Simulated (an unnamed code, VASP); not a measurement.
Al2Cu in VASP and in the unnamed code

```
Al Cu
1.0
     4.04226    0.00000    0.00000
     0.00000    4.04226    0.00000
     0.00000    0.00000    2.82138
Al Cu
2 1
Direct
  0.50000 0.00000 0.50000
  0.00000 0.50000 0.50000
  0.00000 0.00000 0.00000
```

Alike in both runs: functional LDA; k mesh 10 × 10 × 14; occupations gaussian, width 0.1 eV; no spin polarisation.

The unnamed code relaxed the structure, and its values are those at the end. VASP's run is a single point on that final structure, the one shown.

```csv
,VASP,unnamed code
version,VASP 6.6.1,unnamed code
potentials or method,"VASP PAW LDA potentials, release 64 (Al, Cu)","scalar-relativistic, plane waves, PAW"
plane-wave cutoff (eV),520,520
valence electrons in the cell,17,25
```

```csv
,VASP,unnamed code,unnamed code less VASP
gap on the k mesh at the Fermi level (eV),none,none,-
pressure (GPa),0.3,0.0,-0.25
```

The unnamed code warns that its potentials were made for another functional, while VASP's fit it. LDA's correlation is that of Perdew and Zunger in VASP and of Perdew and Wang (1992) in the unnamed code. A gap of «none» marks a metal or a gap that the smearing closes. VASP's potentials hold 17 valence electrons a cell and the unnamed code's 25, so a difference there can come from the potentials and not from the codes.

How long it took:

|  | VASP | unnamed code |
| --- | --- | --- |
| wall time | not given | 58 s |
| run on | 1 core | 2 threads |
| processor | Intel Xeon 6975P-C (Granite Rapids) | Arm Neoverse N1 |
| launch command | `mpirun -np 1 vasp_std > vasp.out` | `dft run input.yaml --threads 2 --pin off --max-ram 4096MiB --backend cpu --events-out ev --progress --plain --runs-dir out` |

Each run was timed once on a shared host, so it is rough. The unnamed code's time covers its whole relaxation, of 5 steps. The unnamed code was a development build. These times show the scale of the cost.
